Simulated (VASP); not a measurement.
# MoH5 (P4/mmm) in VASP: further runs

MoH5 is run at these levels: PBE, PBE+U; tasks: single point.

Everything below comes from runs of VASP 6.6.1. Logs are shortened: lines on timing, memory, paths and dates and some standing lists are left out, and cuts for length are marked.

## (1) The cell of the first run

Symmetry: P4/mmm, No. 123, tetragonal system. The conventional cell has a = 2.700 Å, b = 2.700 Å, c = 4.826 Å, α = 90.00°, β = 90.00°, γ = 90.00°. H (site symmetry 4mm) has 1 H at 0.85 Å within 1.2 Å. H (site symmetry 4mm) has 1 H at 0.95 Å within 1.3 Å. Within 1.3 Å of H (site symmetry 4/mmm) lie 2 H at 0.95 Å. Within 2.9 Å of Mo (site symmetry 4/mmm) lie 12 H at 1.99 to 2.84 Å and 4 Mo at 2.70 Å.

The cell was generated, and may not be a known phase.

## (2) Single point, PBE, collinear spin

Contents of INCAR:

```
SYSTEM = MoH5
PREC     = Accurate       ! precision mode
ENCUT    = 500            ! plane-wave cutoff, eV
EDIFF    = 1E-6           ! SCF threshold, eV
ISMEAR   = 0              ! smearing method
SIGMA    = 0.1            ! smearing width, eV
LREAL    = .False.        ! projectors in reciprocal space
LASPH    = .True.         ! aspherical terms in the spheres
NELM     = 200            ! most SCF steps
ALGO     = Normal         ! electronic algorithm
ISIF     = 2              ! what is computed and relaxed
LWAVE    = .False.        ! write WAVECAR
LCHARG   = .False.        ! write CHGCAR
ISPIN    = 2              ! spin polarisation
MAGMOM   = 0 0 0 0 0 1    ! initial moments
LORBIT   = 11             ! projections on sites
LMAXMIX  = 4              ! l up to which the mixer works
GGA      = PE             ! functional
NBANDS   = 22             ! bands
GGA_COMPAT= .False.
```

Contents of KPOINTS:

```
regular mesh
0
Gamma
  6 6 4
  0 0 0
```

Contents of POSCAR:

```
MoH5
1.0
    2.7004329720      0.0000000000      0.0000000000
    0.0000000000      2.7004329720      0.0000000000
    0.0000000000      0.0000000000      4.8258051765
H Mo
5 1
Direct
    0.5000000000      0.5000000000      0.4118159802
    0.5000000000      0.5000000000      0.5881840198
    0.0000000000      0.0000000000      0.3026622986
    0.0000000000      0.0000000000      0.6973377014
    0.0000000000      0.0000000000      0.5000000000
    0.5000000000      0.5000000000      0.0000000000
```

Potentials or basis: VASP PAW PBE potentials, release 64 (H, Mo_sv).

Run with:

```sh
$ cat potpaw_PBE.64/H/POTCAR potpaw_PBE.64/Mo_sv/POTCAR > POTCAR
$ mpirun -np 1 vasp_std > vasp.out
```

OUTCAR:

```text
SYSTEM = MoH5
   PREC = Accurate
   ENCUT = 500
   EDIFF = 1E-6
   ISMEAR = 0
   LREAL = .False.
   LASPH = .True.
   NELM = 200
   ISIF = 2
   ISPIN = 2
   LORBIT = 11
   GGA = PE

 ion  position               nearest neighbor table
   1  0.500  0.500  0.412-   2 0.85   6 1.99
   2  0.500  0.500  0.588-   1 0.85   6 1.99
   3  0.000  0.000  0.303-
   4  0.000  0.000  0.697-
   5  0.000  0.000  0.500-
   6  0.500  0.500  0.000-   1 1.99   2 1.99

  LATTYP: Found a simple tetragonal cell.
 ALAT       =     2.7004329720
 C/A-ratio  =     1.7870486794

  Lattice vectors:

 A1 = (   2.7004329720,   0.0000000000,   0.0000000000)
 A2 = (   0.0000000000,   2.7004329720,   0.0000000000)
 A3 = (   0.0000000000,   0.0000000000,   4.8258051765)

Analysis of symmetry for initial positions (statically):
=====================================================================
 Subroutine PRICEL returns:
 Original cell was already a primitive cell.

 Routine SETGRP: Setting up the symmetry group for a
 simple tetragonal supercell.

 Subroutine GETGRP returns: Found 16 space group operations
 (whereof 16 operations were pure point group operations)
 out of a pool of 16 trial point group operations.

The static configuration has the point symmetry D_4h.

Analysis of symmetry for dynamics (positions and initial velocities):
=====================================================================
 Subroutine PRICEL returns:
 Original cell was already a primitive cell.

 Routine SETGRP: Setting up the symmetry group for a
 simple tetragonal supercell.

 Subroutine GETGRP returns: Found 16 space group operations
 (whereof 16 operations were pure point group operations)
 out of a pool of 16 trial point group operations.

The dynamic configuration has the point symmetry D_4h.

Analysis of structural, dynamic, and magnetic symmetry:
=====================================================================
 Subroutine PRICEL returns:
 Original cell was already a primitive cell.

 Routine SETGRP: Setting up the symmetry group for a
 simple tetragonal supercell.

 Subroutine GETGRP returns: Found 16 space group operations
 (whereof 16 operations were pure point group operations)
 out of a pool of 16 trial point group operations.

The overall configuration has the point symmetry D_4h.

 Subroutine INISYM returns: Found 16 space group operations
 (whereof 16 operations are pure point group operations),
 and found     1 'primitive' translations

----------------------------------------------------------------------------------------

                                     Primitive cell

  volume of cell :      35.1914

  direct lattice vectors                    reciprocal lattice vectors
     2.700432972  0.000000000  0.000000000     0.370310987  0.000000000  0.000000000
     0.000000000  2.700432972  0.000000000     0.000000000  0.370310987  0.000000000
     0.000000000  0.000000000  4.825805177     0.000000000  0.000000000  0.207219306

  length of vectors
     2.700432972  2.700432972  4.825805177     0.370310987  0.370310987  0.207219306

  position of ions in fractional coordinates (direct lattice)
     0.500000000  0.500000000  0.411815980
     0.500000000  0.500000000  0.588184020
     0.000000000  0.000000000  0.302662299
     0.000000000  0.000000000  0.697337701
     0.000000000  0.000000000  0.500000000
     0.500000000  0.500000000  0.000000000

  ion indices of the primitive-cell ions
   primitive index   ion index
                 1           1
                 2           2
                 3           3
                 4           4
                 5           5
                 6           6

----------------------------------------------------------------------------------------

 KPOINTS: regular mesh

Automatic generation of k-mesh.
 Grid dimensions read from file:
 generate k-points for:    6    6    4

 Generating k-lattice:

[... 21 lines left out ...]
  0.500000  0.000000  0.000000      2.000000
  0.166667  0.166667  0.000000      4.000000
  0.333333  0.166667  0.000000      8.000000
[... 16 lines left out ...]
  0.333333  0.000000  0.500000      4.000000
  0.500000  0.000000  0.500000      2.000000
 [... further k-points ...]
   k-points           NKPTS =     30   k-points in BZ     NKDIM =     30   number of bands    NBANDS=     22
   number of dos      NEDOS =    301   number of ions     NIONS =      6
   total plane-waves  NPLWV =  14400
   dimension x,y,z NGX =    20 NGY =   20 NGZ =   36
   dimension x,y,z NGXF=    40 NGYF=   40 NGZF=   72
   ions per type =               5   1
   NGX,Y,Z   is equivalent  to a cutoff of  12.31, 12.31, 12.40 a.u.
   NGXF,Y,Z  is equivalent  to a cutoff of  24.63, 24.63, 24.80 a.u.
 SYSTEM =  MoH5
   PREC   = accura    normal or accurate (medium, high low for compatibility)
   ISTART =      0    job   : 0-new  1-cont  2-samecut
   ICHARG =      2    charge: 1-file 2-atom 10-const
   ISPIN  =      2    spin polarized calculation?
   LNONCOLLINEAR =      F non collinear calculations
   LSORBIT =      F    spin-orbit coupling
   LASPH  =      T    aspherical Exc in radial PAW
   ENCUT  =  500.0 eV  36.75 Ry    6.06 a.u.   4.92  4.92  8.80*2*pi/ulx,y,z
   NELM   =    200;   NELMIN=  2; NELMDL= -5     # of ELM steps
   EDIFF  = 0.1E-05   stopping-criterion for ELM
   LREAL  =      F    real-space projection
   EDIFFG = 0.1E-04   stopping-criterion for IOM
   NSW    =      0    number of steps for IOM
   IBRION =     -1    ionic relax: 0-MD 1-quasi-New 2-CG
   NFREE  =      0    steps in history (QN), initial steepest desc. (CG)
   ISIF   =      2    stress and relaxation
   ISYM   =      2    0-nonsym 1-usesym 2-fastsym
   POTIM  = 0.5000    time-step for ionic-motion
   TEBEG  =    0.0;   TEEND  =   0.0 temperature during run
   PSTRESS=    0.0 pullay stress
   NELECT =      19.0000    total number of electrons
   NUPDOWN=      -1.0000    fix difference up-down
   EMIN   =  10.00;   EMAX   =-10.00  energy-range for DOS
   EFERMI =   0.00;   METHOD = LEGACY
   ISMEAR =     0;   SIGMA  =   0.10  broadening in eV -4-tet -1-fermi 0-gaus
   EFERMI_NEDOS =   21; number of points for ismear=-14 and -15
   IALGO  =     38    algorithm
   IMIX   =      4    mixing-type and parameters
     AMIX     =   0.40;   BMIX     =  1.00
     AMIX_MAG =   1.60;   BMIX_MAG =  1.00
  volume/ion in A,a.u.               =       5.87        39.58
  Fermi-wavevector in a.u.,A,eV,Ry     =   1.333052  2.519103 24.177937  1.777028
  Thomas-Fermi vector in A             =   2.461940
   LORBIT       =     11    0 simple, 1 ext, 2 COOP (PROOUT), +10 PAW based schemes
   GGA     = PE    functional components
   LHFCALC =     F    Hartree Fock is set to
   AEXX    =    0.0000 exact exchange contribution
   IVDW    =     0    specifies the selected vdW correction
   LEPSILON=     F    determine dielectric tensor
   LRPA    =     F    only Hartree local field effects (RPA)
 spin polarized calculation
 Gauss-broadening in eV      SIGMA  =   0.10
  energy-cutoff  :      500.00
  volume of cell :       35.19
 maximum number of plane-waves:       916
 NGX is ok and might be reduce to    20

 number of electron      18.9999995 magnetization       0.0013262

 Free energy of the ion-electron system (eV)
  ---------------------------------------------------
  ext. energy  EPLUGINS =         0.00000000
  ---------------------------------------------------
  free energy    TOTEN  =       -23.96017849 eV

  energy without entropy =      -23.94935995  energy(sigma->0) =      -23.95476922

 E-fermi :   6.3012     XC(G=0): -11.2428

 val. band max:        6.2578502935   @ k =   0.5000   0.0000   0.2500
 cond. band min:       6.3093353873   @ k =   0.1667   0.1667   0.5000
 fundamental gap:      0.0514850938
 Fermi energy:         6.3011825715

 spin component 1

 k-point     1 :       0.0000    0.0000    0.0000
  band No.  band energies     occupation
      1     -55.1623      1.00000
      2     -29.2532      1.00000
      3     -28.6972      1.00000
      4     -28.6972      1.00000
      5      -6.5698      1.00000
      6       0.6702      1.00000
[... 565 lines left out ...]
     20      23.0226      0.00000
     21      23.2266      0.00000

 [... further k-points ...]

 spin component 2

 k-point     1 :       0.0000    0.0000    0.0000
  band No.  band energies     occupation
      1     -55.1616      1.00000
      2     -29.2522      1.00000
      3     -28.6966      1.00000
      4     -28.6966      1.00000
      5      -6.5696      1.00000
      6       0.6705      1.00000
[... 565 lines left out ...]
     20      23.0229      0.00000
     21      23.2270      0.00000

 [... further k-points ...]

 [bands above 21 left out]

------------------------ aborting loop because EDIFF is reached ----------------------------------------

  FORCE on cell =-STRESS in cart. coord.  units (eV):
  Direction    XX          YY          ZZ          XY          YZ          ZX
  --------------------------------------------------------------------------------------
  -------------------------------------------------------------------------------------
  Total       -0.0506094     -0.0506094      0.0057953      0.0000000      0.0000000      0.0000000
  in kB       -2.3041203     -2.3041203      0.2638464      0.0000000      0.0000000      0.0000000
  external PRESSURE =      -1.4481314 kB  Pullay stress =       0.0000000 kB

 VOLUME and BASIS-vectors are now :
 -----------------------------------------------------------------------------
  energy-cutoff  :      500.00
  volume of cell :       35.19
      direct lattice vectors                 reciprocal lattice vectors
     2.700432972  0.000000000  0.000000000     0.370310987  0.000000000  0.000000000
     0.000000000  2.700432972  0.000000000     0.000000000  0.370310987  0.000000000
     0.000000000  0.000000000  4.825805177     0.000000000  0.000000000  0.207219306

 POSITION                                       TOTAL-FORCE (eV/Angst)
 -----------------------------------------------------------------------------------
      1.35022      1.35022      1.98734         0.000000     -0.000000      0.015362
      1.35022      1.35022      2.83846        -0.000000     -0.000000     -0.015362
      0.00000      0.00000      1.46059        -0.000000      0.000000     -0.001773
      0.00000      0.00000      3.36522        -0.000000      0.000000      0.001773
      0.00000      0.00000      2.41290        -0.000000      0.000000      0.000000
      1.35022      1.35022      0.00000        -0.000000      0.000000      0.000000
 -----------------------------------------------------------------------------------
    total drift:                                0.000000      0.000000     -0.000000

  FREE ENERGIE OF THE ION-ELECTRON SYSTEM (eV)
  ---------------------------------------------------
  free  energy   TOTEN  =       -23.9601784889 eV

  energy  without entropy=      -23.9493599534  energy(sigma->0) =      -23.95476922

 total charge

# of ion       s       p       d       tot
------------------------------------------
    1        0.577   0.029   0.000   0.605
    2        0.577   0.029   0.000   0.605
    3        0.492   0.027   0.000   0.519
    4        0.492   0.027   0.000   0.519
    5        0.582   0.030   0.000   0.612
    6        2.315   6.097   3.987  12.399
--------------------------------------------------
tot          5.034   6.239   3.987  15.260

 magnetization (x)

# of ion       s       p       d       tot
------------------------------------------
    1        0.000   0.000   0.000   0.000
    2        0.000   0.000   0.000   0.000
    3       -0.000   0.000   0.000  -0.000
    4       -0.000   0.000   0.000  -0.000
    5        0.000  -0.000   0.000   0.000
    6        0.000   0.000   0.001   0.001
--------------------------------------------------
tot          0.000   0.000   0.001   0.001
```

Run time: 60 s. Hardware: 1 thread of Intel Xeon 8259CL, shared host; peak memory 0.17 GiB.

Results:

| Property | Result |
| --- | --- |
| Free energy | -23.9602 eV |
| Pressure | -0.1 GPa |
| Largest force | 0.015 eV/Å |
| Net moment | 0.00 μB per cell |
| Valence electrons inside the program's atomic spheres | H 0.60, 0.52, 0.61 (each value once); Mo 12.40 |

Forces on the atoms (eV/Å):
```
H    0.000  0.000  0.015
H    0.000  0.000 -0.015
H    0.000  0.000 -0.002
H    0.000  0.000  0.002
H    0.000  0.000  0.000
Mo   0.000  0.000  0.000
```

Stress tensor (GPa, compression positive):
```
-0.23  0.00  0.00
 0.00 -0.23  0.00
 0.00  0.00  0.03
```

Levels at points of the mesh, in eV from the Fermi level:
Spin up:
| k point | band 5 | band 6 | band 7 | band 8 | band 9 | band 10 | band 11 | band 12 | band 13 | band 14 |
| --- | --- | --- | --- | --- | --- | --- | --- | --- | --- | --- |
| (0.00, 0.00, 0.00) | -12.87 | -5.63 | -5.06 | -3.84 | -1.38 | 1.20 | 1.20 | 1.61 | 2.82 | 8.13 |
| (0.50, 0.00, 0.00) | -8.95 | -8.40 | -5.43 | -3.23 | 0.14 | 1.71 | 2.00 | 2.34 | 2.56 | 3.07 |
| (0.50, 0.50, 0.00) | -8.22 | -6.90 | -3.49 | -2.13 | -2.13 | -1.05 | 2.83 | 3.12 | 3.12 | 4.73 |
| (0.00, 0.00, 0.50) | -12.26 | -7.88 | -3.83 | -3.57 | -2.34 | 1.12 | 1.12 | 2.82 | 4.56 | 6.60 |
| (0.50, 0.00, 0.50) | -9.30 | -7.59 | -3.86 | -3.28 | -2.11 | -1.49 | 0.15 | 1.68 | 6.61 | 7.37 |
| (0.50, 0.50, 0.50) | -7.33 | -6.06 | -6.05 | -2.48 | -2.48 | -0.90 | 2.29 | 4.73 | 5.74 | 5.74 |
Spin down:
```csv
k point,band 5,band 6,band 7,band 8,band 9,band 10,band 11,band 12,band 13,band 14
"(0.00, 0.00, 0.00)",-12.87,-5.63,-5.06,-3.84,-1.38,1.20,1.20,1.61,2.82,8.13
"(0.50, 0.00, 0.00)",-8.95,-8.40,-5.43,-3.23,0.14,1.72,2.00,2.34,2.56,3.08
"(0.50, 0.50, 0.00)",-8.22,-6.90,-3.49,-2.13,-2.13,-1.05,2.84,3.12,3.12,4.73
"(0.00, 0.00, 0.50)",-12.26,-7.88,-3.83,-3.57,-2.34,1.13,1.13,2.82,4.56,6.60
"(0.50, 0.00, 0.50)",-9.30,-7.59,-3.86,-3.28,-2.11,-1.48,0.15,1.68,6.61,7.37
"(0.50, 0.50, 0.50)",-7.33,-6.06,-6.05,-2.47,-2.47,-0.90,2.29,4.73,5.74,5.74
```

Caveat: the k points lie up to 0.39 Å⁻¹ apart.

## (3) Single point, PBE+U

This run uses another cell than the first one, of 5.89 Å³/atom.

Contents of INCAR:

```
  PREC = Accurate
  ENCUT = 500
  EDIFF = 1E-6
  ISMEAR = 0
  SIGMA = 0.1
  LREAL = False
  LASPH = True
  NELM = 200
  ALGO = Normal
  ISIF = 2
  LWAVE = False
  LCHARG = True
  LMAXMIX = 4
  LDAU = True
  LDAUTYPE = 2
  LDAUL = -1 2
  LDAUU = 0 4
  LDAUJ = 0 0
  LDAUPRINT = 1
  GGA = PE
  LELF = True
  LVHAR = True
  NBANDS = 18
  GGA_COMPAT = False
```

Contents of KPOINTS:

```
regular mesh
0
Gamma
  14 14 8
```

Contents of POSCAR:

```
MoH5
1.0
    2.7179772607      0.0000000000      0.0000000000
    0.0000000000      2.7179772607      0.0000000000
    0.0000000000      0.0000000000      4.7836586866
H Mo
5 1
Direct
    0.5000000000      0.5000000000      0.4116611711
    0.5000000000      0.5000000000      0.5883388289
    0.0000000000      0.0000000000      0.3003369420
    0.0000000000      0.0000000000      0.6996630580
    0.0000000000      0.0000000000      0.5000000000
    0.5000000000      0.5000000000      0.0000000000
```

Potentials or basis: VASP PAW PBE potentials, release 64 (H, Mo_sv).

Run with:

```sh
$ cat potpaw_PBE.64/H/POTCAR potpaw_PBE.64/Mo_sv/POTCAR > POTCAR
$ mpirun -np 1 vasp_std > vasp.out
```

Run time: 2.2 min. Hardware: 1 thread of Intel Xeon 8259CL, shared host; peak memory 0.22 GiB.

The run converged. Its results:

```yaml
Free_energy: -19.3751 eV
Pressure: 3.2 GPa
Largest_force: 0.044 eV/Å
Band_gap_on_the_k_mesh: zero (an odd number of electrons rules out a gap without spin polarisation)
```

Forces on the atoms (eV/Å):
```
H    0.000  0.000 -0.038
H    0.000  0.000  0.038
H    0.000  0.000 -0.044
H    0.000  0.000  0.044
H    0.000  0.000  0.000
Mo   0.000  0.000  0.000
```

Stress tensor (GPa, compression positive):
```
4.32 0.00 0.00
0.00 4.32 0.00
0.00 0.00 0.85
```

Levels at points of the mesh, in eV from the Fermi level:
```csv
k point,band 7,band 8,band 9,band 10,band 11,band 12
"(0.00, 0.00, 0.00)",-4.89,-4.16,-1.35,1.70,1.70,1.82
"(0.50, 0.00, 0.00)",-5.08,-3.42,1.11,2.07,2.21,2.43
"(0.50, 0.50, 0.00)",-2.70,-1.60,-1.60,-0.96,2.90,3.09
"(0.00, 0.00, 0.50)",-4.15,-3.45,-2.43,1.60,1.60,3.79
"(0.50, 0.00, 0.50)",-3.83,-3.48,-2.11,-0.92,1.12,2.17
"(0.50, 0.50, 0.50)",-5.46,-2.01,-2.01,-0.96,2.83,4.13
```

Eigenvalues of the final occupation matrices:
```
    site  spin  trace               eigenvalues
site 6 d     1   1.97  0.22 0.33 0.33 0.47 0.62
site 6 d     2   1.97  0.22 0.33 0.33 0.47 0.62
```

Caveat: the cell stands under pressure; an odd number of electrons without spin polarisation forces a metal; a magnetic or distorted state may lie lower; U without spin polarisation on a metal has little footing; the U is typed as a test and isn't derived for this compound.

The gap in the log of VASP goes by the Fermi energy; the results here count the filled bands.